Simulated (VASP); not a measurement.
# ScAlN2 (P6_3/mmc) in VASP: single point with PBE

Aim: the single point of ScAlN2 with PBE.

Everything below comes from runs of VASP 6.6.1. Logs are shortened: lines on timing, memory, paths and dates and some standing lists are left out, and cuts for length are marked.

### Step 1. The cell of the first run

Symmetry: P6_3/mmc, No. 194, hexagonal system. Conventional cell: a = 3.384 Å, b = 3.384 Å, c = 11.356 Å, α = 90.00°, β = 90.00°, γ = 120.00°. Within 3.0 Å of Sc (site symmetry -3m) lie 6 N at 2.24 Å. Within 2.3 Å of Al (site symmetry -6m2) lie 2 N at 1.74 Å. Within 2.3 Å of N (site symmetry 3m) lie 1 Al at 1.74 Å and 3 Sc at 2.24 Å.

### Step 2. Single point, PBE

Contents of INCAR:

```
SYSTEM = ScAlN2
  ALGO = Normal
  EDIFF = 1E-6
  ENCUT = 600
  GGA = PE
  GGA_COMPAT = .False.
  ISIF = 2
  ISMEAR = 0
  LASPH = .True.
  LCHARG = .False.
  LREAL = .False.
  LWAVE = .False.
  NBANDS = 34
  NELM = 120
  PREC = Accurate
  SIGMA = 0.15
```

Contents of KPOINTS:

```
k-points
0
Gamma
  4 4 1
  0 0 0
```

Contents of POSCAR:

```
ScAlN2
1.0
    3.3844513070     -0.0000000031      0.0000000000
   -1.6922256508      2.9310208113      0.0000000000
    0.0000000000      0.0000000000     11.3559317872
Sc Al N
2 2 4
Direct
    0.0000000000      0.0000000000      0.0000000000
    0.0000000000      0.0000000000      0.5000000000
    0.3333333333      0.6666666667      0.2500000000
    0.6666666667      0.3333333333      0.7500000000
    0.3333333333      0.6666666667      0.0971396982
    0.6666666667      0.3333333333      0.5971396982
    0.3333333333      0.6666666667      0.4028603018
    0.6666666667      0.3333333333      0.9028603018
```

Potentials or basis: VASP PAW PBE potentials, release 64 (Sc_sv, Al, N).

Started as:

```sh
> cat potpaw_PBE.64/Sc_sv/POTCAR potpaw_PBE.64/Al/POTCAR potpaw_PBE.64/N/POTCAR > POTCAR
> mpirun -np 1 vasp_std > vasp.out
```

OUTCAR:

```text
SYSTEM = ScAlN2
   EDIFF = 1E-6
   ENCUT = 600
   GGA = PE
   ISIF = 2
   ISMEAR = 0
   LASPH = .True.
   LREAL = .False.
   NELM = 120
   PREC = Accurate

 ion  position               nearest neighbor table
   1  0.000  0.000  0.000-   5 2.24   8 2.24   8 2.24   5 2.24   8 2.24   5 2.24
   2  0.000  0.000  0.500-   6 2.24   7 2.24   6 2.24   7 2.24   6 2.24   7 2.24
   3  0.333  0.667  0.250-   5 1.74   7 1.74
   4  0.667  0.333  0.750-   6 1.74   8 1.74
   5  0.333  0.667  0.097-   3 1.74   1 2.24   1 2.24   1 2.24
   6  0.667  0.333  0.597-   4 1.74   2 2.24   2 2.24   2 2.24
   7  0.333  0.667  0.403-   3 1.74   2 2.24   2 2.24   2 2.24
   8  0.667  0.333  0.903-   4 1.74   1 2.24   1 2.24   1 2.24

  LATTYP: Found a hexagonal cell.
 ALAT       =     3.3844513070
 C/A-ratio  =     3.3553243221

  Lattice vectors:

 A1 = (   3.3844513070,  -0.0000000031,   0.0000000000)
 A2 = (  -1.6922256508,   2.9310208113,   0.0000000000)
 A3 = (   0.0000000000,   0.0000000000,  11.3559317872)

Analysis of symmetry for initial positions (statically):
=====================================================================
 Subroutine PRICEL returns:
 Original cell was already a primitive cell.

 Routine SETGRP: Setting up the symmetry group for a
 hexagonal supercell.

 Subroutine GETGRP returns: Found 24 space group operations
 (whereof 12 operations were pure point group operations)
 out of a pool of 24 trial point group operations.

The static configuration has the point symmetry D_3d.
 The point group associated with its full space group is D_6h.

Analysis of symmetry for dynamics (positions and initial velocities):
=====================================================================
 Subroutine PRICEL returns:
 Original cell was already a primitive cell.

 Routine SETGRP: Setting up the symmetry group for a
 hexagonal supercell.

 Subroutine GETGRP returns: Found 24 space group operations
 (whereof 12 operations were pure point group operations)
 out of a pool of 24 trial point group operations.

The dynamic configuration has the point symmetry D_3d.
 The point group associated with its full space group is D_6h.

 Subroutine INISYM returns: Found 24 space group operations
 (whereof 12 operations are pure point group operations),
 and found     1 'primitive' translations

[... 87 lines left out ...]
   EDIFFG = 0.1E-04   stopping-criterion for IOM
   NSW    =      0    number of steps for IOM
   IBRION =     -1    ionic relax: 0-MD 1-quasi-New 2-CG
   NFREE  =      0    steps in history (QN), initial steepest desc. (CG)
   ISIF   =      2    stress and relaxation
   ISYM   =      2    0-nonsym 1-usesym 2-fastsym
   POTIM  = 0.5000    time-step for ionic-motion
   TEBEG  =    0.0;   TEEND  =   0.0 temperature during run
   PSTRESS=    0.0 pullay stress
   NELECT =      48.0000    total number of electrons
   NUPDOWN=      -1.0000    fix difference up-down
   EMIN   =  10.00;   EMAX   =-10.00  energy-range for DOS
   EFERMI =   0.00;   METHOD = LEGACY
   ISMEAR =     0;   SIGMA  =   0.15  broadening in eV -4-tet -1-fermi 0-gaus
   EFERMI_NEDOS =   21; number of points for ismear=-14 and -15
   IALGO  =     38    algorithm
   IMIX   =      4    mixing-type and parameters
     AMIX     =   0.40;   BMIX     =  1.00
     AMIX_MAG =   1.60;   BMIX_MAG =  1.00
  volume/ion in A,a.u.               =      14.08        95.02
  Fermi-wavevector in a.u.,A,eV,Ry     =   1.231909  2.327970 20.648195  1.517600
  Thomas-Fermi vector in A             =   2.366700
   LORBIT       =      0    0 simple, 1 ext, 2 COOP (PROOUT), +10 PAW based schemes
   GGA     = PE    functional components
   LHFCALC =     F    Hartree Fock is set to
   AEXX    =    0.0000 exact exchange contribution
   IVDW    =     0    specifies the selected vdW correction
   LEPSILON=     F    determine dielectric tensor
   LRPA    =     F    only Hartree local field effects (RPA)
 non-spin polarized calculation
 Gauss-broadening in eV      SIGMA  =   0.15
  energy-cutoff  :      600.00
  volume of cell :      112.65
 maximum number of plane-waves:      3789
 NGX is ok and might be reduce to    28
   NGX = 13   NGY = 13   NGZ = 45

 number of electron      47.9999998 magnetization

 Free energy of the ion-electron system (eV)
  ---------------------------------------------------
  ext. energy  EPLUGINS =         0.00000000
  ---------------------------------------------------
  free energy    TOTEN  =       -59.98190755 eV

  energy without entropy =      -59.96856028  energy(sigma->0) =      -59.97523391

 E-fermi :   4.1036     XC(G=0): -10.1723

 val. band max:        4.0908461568   @ k =   0.0000   0.0000   0.0000
 cond. band min:       4.6560961602   @ k =   0.2500   0.0000   0.0000
 fundamental gap:      0.5652500034
 Fermi energy:         4.1036262848

 k-point     1 :       0.0000    0.0000    0.0000
  band No.  band energies     occupation
      1     -44.2749      2.00000
      2     -44.2749      2.00000
      3     -22.9803      2.00000
      4     -22.9791      2.00000
      5     -22.7498      2.00000
      6     -22.7498      2.00000
[... 137 lines left out ...]
     33       8.7183      0.00000
     34       8.7756      0.00000

------------------------ aborting loop because EDIFF is reached ----------------------------------------

  FORCE on cell =-STRESS in cart. coord.  units (eV):
  Direction    XX          YY          ZZ          XY          YZ          ZX
  --------------------------------------------------------------------------------------
  -------------------------------------------------------------------------------------
  Total        0.2922705      0.2922705      0.2733716      0.0000000      0.0000000      0.0000000
  in kB        4.1568617      4.1568617      3.8880691      0.0000000      0.0000000      0.0000000
  external PRESSURE =       4.0672641 kB  Pullay stress =       0.0000000 kB

 VOLUME and BASIS-vectors are now :
 -----------------------------------------------------------------------------
  energy-cutoff  :      600.00
  volume of cell :      112.65
      direct lattice vectors                 reciprocal lattice vectors
     3.384451307 -0.000000003  0.000000000     0.295468869  0.170589031  0.000000000
    -1.692225651  2.931020811  0.000000000     0.000000000  0.341178062  0.000000000
     0.000000000  0.000000000 11.355931787     0.000000000  0.000000000  0.088059705

 POSITION                                       TOTAL-FORCE (eV/Angst)
 -----------------------------------------------------------------------------------
      0.00000      0.00000      0.00000         0.000000      0.000000      0.000000
      0.00000      0.00000      5.67797         0.000000      0.000000      0.000000
      0.00000      1.95401      2.83898         0.000000      0.000000      0.000000
      1.69223      0.97701      8.51695         0.000000      0.000000      0.000000
      0.00000      1.95401      1.10311        -0.000000     -0.000000      0.030496
      1.69223      0.97701      6.78108        -0.000000     -0.000000      0.030496
      0.00000      1.95401      4.57485         0.000000     -0.000000     -0.030496
      1.69223      0.97701     10.25282         0.000000      0.000000     -0.030496
 -----------------------------------------------------------------------------------
    total drift:                                0.000000     -0.000000      0.000000

  FREE ENERGIE OF THE ION-ELECTRON SYSTEM (eV)
  ---------------------------------------------------
  free  energy   TOTEN  =       -59.9819075522 eV

  energy  without entropy=      -59.9685602756  energy(sigma->0) =      -59.97523391
```

stdout:

```text
POSCAR found type information on POSCAR ScAlN
 POSCAR found :  3 types and       8 ions
 scaLAPACK will be used
 LDA part: xc-table for (Slater+PW92), standard interpolation
 POSCAR, INCAR and KPOINTS ok, starting setup
 FFT: planning ... GRIDC
 FFT: planning ... GRID_SOFT
 FFT: planning ... GRID
 WAVECAR not read
 entering main loop
```

It took 53 s on 1 thread of Intel Xeon 8259CL, shared host; peak memory 0.26 GiB.

What came out:

```
Free energy            : -59.9819 eV
Pressure               : 0.4 GPa
Largest force          : 0.030 eV/Å
Band gap on the k mesh : zero (filled and empty bands touch)
```

Forces on the atoms (eV/Å):
```
Sc   0.000  0.000  0.000
Sc   0.000  0.000  0.000
Al   0.000  0.000  0.000
Al   0.000  0.000  0.000
N    0.000  0.000  0.030
N    0.000  0.000  0.030
N    0.000  0.000 -0.030
N    0.000  0.000 -0.030
```

Caveat: the k points lie up to 0.55 Å⁻¹ apart.
